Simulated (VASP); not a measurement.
Input of a VASP 6.6.1 run:

The input INCAR:

```
PREC = Accurate
ENCUT = 520
EDIFF = 1E-6
ISMEAR = -1
SIGMA = 0.05
LREAL = F
LASPH = T
NELM = 100
ALGO = Normal
ISIF = 2
LWAVE = F
LCHARG = F
GGA = PE
NBANDS = 28
```

The input KPOINTS:

```
Automatic mesh
0
Gamma
  7 7 6
```

Contents of POSCAR:

```
PbS
1.0
    2.0962613613     -6.1129664981      0.0000000000
    2.0962613613      6.1129664981      0.0000000000
    0.0000000000      0.0000000000      4.2967445561
Pb S
2 2
Direct
    0.1330179471      0.8669820529      0.2500000000
    0.8669820529      0.1330179471      0.7500000000
    0.3544228318      0.6455771682      0.2500000000
    0.6455771682      0.3544228318      0.7500000000
```

Potentials or basis: VASP PAW PBE potentials, release 64 (Pb_d, S).

The run is started by

```sh
$ cat potpaw_PBE.64/Pb_d/POTCAR potpaw_PBE.64/S/POTCAR > POTCAR
$ mpirun -np 1 vasp_std > vasp.out
```

Q: Estimate the band gap on the k mesh.

A: 1.28 eV (least direct gap 1.41 eV).

Q: Predict the largest force.

A: 0.010 eV/Å.

Q: What does it give for the pressure?

A: -0.1 GPa.

Forces on the atoms (eV/Å):
```
Pb   0.000 -0.010  0.000
Pb   0.000  0.010  0.000
S    0.000 -0.006  0.000
S    0.000  0.006  0.000
```

Caveat: spin-orbit coupling is left out, which moves the levels of the heavy elements. A k mesh can miss the band edges.

Run time: the PBE single point behind this (4 atoms in its input) took 2 min (wall time) on one MPI rank of AMD EPYC 9R45 (Zen 5). The host was shared with other jobs.
